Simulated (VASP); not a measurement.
# BaF2 (Fm-3m) in VASP: further runs

BaF2 is run at these levels: PBE; tasks: single point.

Everything below comes from runs of VASP 6.6.1. Logs are shortened: lines on timing, memory, paths and dates and some standing lists are left out, and cuts for length are marked.

## 1. The cell of the first run

It takes space group Fm-3m (No. 225, cubic). Conventional cell: a = 6.183 Å, b = 6.183 Å, c = 6.183 Å, α = 90.00°, β = 90.00°, γ = 90.00°. Ba (site symmetry m-3m) has 8 F at 2.68 Å within 3.5 Å. F (site symmetry -43m) has 4 Ba at 2.68 Å and 6 F at 3.09 Å within 3.5 Å.

## 2. Single point, PBE (volume scaled by 0.97)

INCAR

```
PREC = Accurate
ENCUT = 600
EDIFF = 1E-6
ISMEAR = 0
SIGMA = 0.02
LREAL = False
LASPH = True
NELM = 120
ALGO = Normal
ISIF = 2
LWAVE = False
LCHARG = False
GGA = PE
NBANDS = 19
GGA_COMPAT = False
```

KPOINTS

```
regular mesh
0
Gamma
  6 6 6
```

POSCAR

```
BaF2
1.0
    0.0000000000      3.0914533337      3.0914533337
    3.0914533337      0.0000000000      3.0914533337
    3.0914533337      3.0914533337      0.0000000000
Ba F
1 2
Direct
    0.0000000000      0.0000000000      0.0000000000
    0.2500000000      0.2500000000      0.2500000000
    0.7500000000      0.7500000000      0.7500000000
```

Potentials or basis: VASP PAW PBE potentials, release 64 (Ba_sv, F).

Run with:

```bash
$ cat potpaw_PBE.64/Ba_sv/POTCAR potpaw_PBE.64/F/POTCAR > POTCAR
$ mpirun -np 1 vasp_std > vasp.out
```

OUTCAR:

```text
PREC = Accurate
   ENCUT = 600
   EDIFF = 1E-6
   ISMEAR = 0
   LREAL = False
   LASPH = True
   NELM = 120
   ISIF = 2
   GGA = PE

 ion  position               nearest neighbor table
   1  0.000  0.000  0.000-   3 2.68   2 2.68   3 2.68   2 2.68   3 2.68   3 2.68   2 2.68   2 2.68

   2  0.250  0.250  0.250-   1 2.68   1 2.68   1 2.68   1 2.68
   3  0.750  0.750  0.750-   1 2.68   1 2.68   1 2.68   1 2.68

  LATTYP: Found a face centered cubic cell.
 ALAT       =     6.1829066674

  Lattice vectors:

 A1 = (   0.0000000000,   3.0914533337,   3.0914533337)
 A2 = (   3.0914533337,   0.0000000000,   3.0914533337)
 A3 = (   3.0914533337,   3.0914533337,   0.0000000000)

Analysis of symmetry for initial positions (statically):
=====================================================================
 Subroutine PRICEL returns:
 Original cell was already a primitive cell.

 Routine SETGRP: Setting up the symmetry group for a
 face centered cubic supercell.

 Subroutine GETGRP returns: Found 48 space group operations
 (whereof 48 operations were pure point group operations)
 out of a pool of 48 trial point group operations.

The static configuration has the point symmetry O_h .

Analysis of symmetry for dynamics (positions and initial velocities):
=====================================================================
 Subroutine PRICEL returns:
 Original cell was already a primitive cell.

 Routine SETGRP: Setting up the symmetry group for a
 face centered cubic supercell.

 Subroutine GETGRP returns: Found 48 space group operations
 (whereof 48 operations were pure point group operations)
 out of a pool of 48 trial point group operations.

The dynamic configuration has the point symmetry O_h .

 Subroutine INISYM returns: Found 48 space group operations
 (whereof 48 operations are pure point group operations),
 and found     1 'primitive' translations

----------------------------------------------------------------------------------------

                                     Primitive cell

  volume of cell :      59.0906

  direct lattice vectors                    reciprocal lattice vectors
     0.000000000  3.091453334  3.091453334    -0.161736228  0.161736228  0.161736228
     3.091453334  0.000000000  3.091453334     0.161736228 -0.161736228  0.161736228
     3.091453334  3.091453334  0.000000000     0.161736228  0.161736228 -0.161736228

  length of vectors
     4.371975232  4.371975232  4.371975232     0.280135364  0.280135364  0.280135364

  position of ions in fractional coordinates (direct lattice)
     0.000000000  0.000000000  0.000000000
     0.250000000  0.250000000  0.250000000
     0.750000000  0.750000000  0.750000000

  ion indices of the primitive-cell ions
   primitive index   ion index
                 1           1
                 2           2
                 3           3

----------------------------------------------------------------------------------------

 KPOINTS: regular mesh

Automatic generation of k-mesh.
 Grid dimensions read from file:
 generate k-points for:    6    6    6

 Generating k-lattice:

  Cartesian coordinates                     Fractional coordinates (reciprocal lattice)
    -0.026956038  0.026956038  0.026956038     0.166666667  0.000000000  0.000000000
     0.026956038 -0.026956038  0.026956038     0.000000000  0.166666667  0.000000000
     0.026956038  0.026956038 -0.026956038     0.000000000  0.000000000  0.166666667

  Length of vectors
     0.046689227  0.046689227  0.046689227

  Shift w.r.t. Gamma in fractional coordinates (k-lattice)
     0.000000000  0.000000000  0.000000000

 Subroutine IBZKPT returns following result:
 ===========================================

 Found     16 irreducible k-points:

 Following reciprocal coordinates:
            Coordinates               Weight
  0.000000  0.000000  0.000000      1.000000
  0.166667  0.000000  0.000000      8.000000
  0.333333  0.000000  0.000000      8.000000
  0.500000  0.000000  0.000000      4.000000
  0.166667  0.166667  0.000000      6.000000
  0.333333  0.166667  0.000000     24.000000
[... 8 lines left out ...]
 -0.333333  0.333333  0.166667     24.000000
 -0.333333  0.500000  0.166667     12.000000
   k-points           NKPTS =     16   k-points in BZ     NKDIM =     16   number of bands    NBANDS=     19
   number of dos      NEDOS =    301   number of ions     NIONS =      3
   total plane-waves  NPLWV =  46656
   dimension x,y,z NGX =    36 NGY =   36 NGZ =   36
   dimension x,y,z NGXF=    72 NGYF=   72 NGZF=   72
   ions per type =               1   2
   NGX,Y,Z   is equivalent  to a cutoff of  13.69, 13.69, 13.69 a.u.
   NGXF,Y,Z  is equivalent  to a cutoff of  27.38, 27.38, 27.38 a.u.
 SYSTEM =  unknown system
   PREC   = accura    normal or accurate (medium, high low for compatibility)
   ISTART =      0    job   : 0-new  1-cont  2-samecut
   ICHARG =      2    charge: 1-file 2-atom 10-const
   ISPIN  =      1    spin polarized calculation?
   LNONCOLLINEAR =      F non collinear calculations
   LSORBIT =      F    spin-orbit coupling
   LASPH  =      T    aspherical Exc in radial PAW
   ENCUT  =  600.0 eV  44.10 Ry    6.64 a.u.   8.73  8.73  8.73*2*pi/ulx,y,z
   NELM   =    120;   NELMIN=  2; NELMDL= -5     # of ELM steps
   EDIFF  = 0.1E-05   stopping-criterion for ELM
   LREAL  =      F    real-space projection
   EDIFFG = 0.1E-04   stopping-criterion for IOM
   NSW    =      0    number of steps for IOM
   IBRION =     -1    ionic relax: 0-MD 1-quasi-New 2-CG
   NFREE  =      0    steps in history (QN), initial steepest desc. (CG)
   ISIF   =      2    stress and relaxation
   ISYM   =      2    0-nonsym 1-usesym 2-fastsym
   POTIM  = 0.5000    time-step for ionic-motion
   TEBEG  =    0.0;   TEEND  =   0.0 temperature during run
   PSTRESS=    0.0 pullay stress
   NELECT =      24.0000    total number of electrons
   NUPDOWN=      -1.0000    fix difference up-down
   EMIN   =  10.00;   EMAX   =-10.00  energy-range for DOS
   EFERMI =   0.00;   METHOD = LEGACY
   ISMEAR =     0;   SIGMA  =   0.02  broadening in eV -4-tet -1-fermi 0-gaus
   EFERMI_NEDOS =   21; number of points for ismear=-14 and -15
   IALGO  =     38    algorithm
   IMIX   =      4    mixing-type and parameters
     AMIX     =   0.40;   BMIX     =  1.00
     AMIX_MAG =   1.60;   BMIX_MAG =  1.00
  volume/ion in A,a.u.               =      19.70       132.92
  Fermi-wavevector in a.u.,A,eV,Ry     =   1.212381  2.291068 19.998773  1.469868
  Thomas-Fermi vector in A             =   2.347867
   LORBIT       =      0    0 simple, 1 ext, 2 COOP (PROOUT), +10 PAW based schemes
   GGA     = PE    functional components
   LHFCALC =     F    Hartree Fock is set to
   AEXX    =    0.0000 exact exchange contribution
   IVDW    =     0    specifies the selected vdW correction
   LEPSILON=     F    determine dielectric tensor
   LRPA    =     F    only Hartree local field effects (RPA)
 non-spin polarized calculation
 Gauss-broadening in eV      SIGMA  =   0.02
  energy-cutoff  :      600.00
  volume of cell :       59.09
 maximum number of plane-waves:      1994
   NGX = 17   NGY = 17   NGZ = 17

 number of electron      23.9999998 magnetization

 Free energy of the ion-electron system (eV)
  ---------------------------------------------------
  ext. energy  EPLUGINS =         0.00000000
  ---------------------------------------------------
  free energy    TOTEN  =       -17.10392798 eV

  energy without entropy =      -17.10392798  energy(sigma->0) =      -17.10392798

 E-fermi :  -1.9349     XC(G=0):  -8.7390

 val. band max:       -2.0520639410   @ k =  -0.1667   0.1667   0.0000
 cond. band min:       4.7622506578   @ k =   0.0000   0.0000   0.0000
 fundamental gap:      6.8143145988
 Fermi energy:        -1.9348615388

 k-point     1 :       0.0000    0.0000    0.0000
  band No.  band energies     occupation
      1     -25.1168      2.00000
      2     -20.9845      2.00000
      3     -20.9245      2.00000
      4      -9.9418      2.00000
      5      -9.9418      2.00000
      6      -9.9418      2.00000
[... 11 lines left out ...]
     18       9.4143      0.00000
     19      13.4627      0.00000

 k-point     2 :       0.1667    0.0000    0.0000
  band No.  band energies     occupation
      1     -25.0640      2.00000
      2     -21.0158      2.00000
      3     -20.9860      2.00000
      4      -9.9905      2.00000
      5      -9.9845      2.00000
      6      -9.9845      2.00000
[... 11 lines left out ...]
     18       9.4392      0.00000
     19      12.4244      0.00000

 k-point     3 :       0.3333    0.0000    0.0000
  band No.  band energies     occupation
      1     -24.9522      2.00000
      2     -21.1539      2.00000
      3     -21.0403      2.00000
      4     -10.0728      2.00000
      5     -10.0663      2.00000
      6     -10.0663      2.00000
[... 11 lines left out ...]
     18       9.5288      0.00000
     19      11.5264      0.00000

 k-point     4 :       0.5000    0.0000    0.0000
  band No.  band energies     occupation
      1     -24.8927      2.00000
      2     -21.2333      2.00000
      3     -21.0608      2.00000
      4     -10.1076      2.00000
      5     -10.1056      2.00000
      6     -10.1056      2.00000
[... 231 lines left out ...]
     18      10.4471      0.00000
     19      12.5036      0.00000

 k-point    15 :      -0.3333    0.3333    0.1667
  band No.  band energies     occupation
      1     -24.8336      2.00000
      2     -21.2178      2.00000
      3     -21.1743      2.00000
      4     -10.3012      2.00000
      5     -10.0710      2.00000
      6     -10.0710      2.00000
[... 11 lines left out ...]
     18      11.4151      0.00000
     19      12.0774      0.00000

 k-point    16 :      -0.3333    0.5000    0.1667
  band No.  band energies     occupation
      1     -24.8132      2.00000
      2     -21.2617      2.00000
      3     -21.1626      2.00000
      4     -10.3586      2.00000
      5     -10.2021      2.00000
      6      -9.9162      2.00000
[... 11 lines left out ...]
     18      12.4901      0.00000
     19      12.7641      0.00000

------------------------ aborting loop because EDIFF is reached ----------------------------------------

  FORCE on cell =-STRESS in cart. coord.  units (eV):
  Direction    XX          YY          ZZ          XY          YZ          ZX
  --------------------------------------------------------------------------------------
  -------------------------------------------------------------------------------------
  Total        1.0428737      1.0428737      1.0428737     -0.0000000     -0.0000000     -0.0000000
  in kB       28.2764073     28.2764073     28.2764073     -0.0000000     -0.0000000     -0.0000000
  external PRESSURE =      28.2764073 kB  Pullay stress =       0.0000000 kB

 VOLUME and BASIS-vectors are now :
 -----------------------------------------------------------------------------
  energy-cutoff  :      600.00
  volume of cell :       59.09
      direct lattice vectors                 reciprocal lattice vectors
     0.000000000  3.091453334  3.091453334    -0.161736228  0.161736228  0.161736228
     3.091453334  0.000000000  3.091453334     0.161736228 -0.161736228  0.161736228
     3.091453334  3.091453334  0.000000000     0.161736228  0.161736228 -0.161736228

 POSITION                                       TOTAL-FORCE (eV/Angst)
 -----------------------------------------------------------------------------------
      0.00000      0.00000      0.00000        -0.000000     -0.000000     -0.000000
      1.54573      1.54573      1.54573         0.000000      0.000000      0.000000
      4.63718      4.63718      4.63718        -0.000000     -0.000000     -0.000000
 -----------------------------------------------------------------------------------
    total drift:                                0.000000      0.000000      0.000000

  FREE ENERGIE OF THE ION-ELECTRON SYSTEM (eV)
  ---------------------------------------------------
  free  energy   TOTEN  =       -17.1039279781 eV

  energy  without entropy=      -17.1039279781  energy(sigma->0) =      -17.10392798
```

It took 23 s on 1 thread of Intel Xeon 6975P-C, shared host; peak memory 0.21 GiB.

Results:

```yaml
Free_energy: -17.1039 eV
Pressure: 2.8 GPa
Band_gap_on_the_k_mesh: 6.81 eV, indirect (least direct gap 6.88 eV)
```

Caveat: spin-orbit coupling is left out, which moves the levels of the heavy elements. A k mesh can miss the band edges.

(Continued in part 2 of 2.)
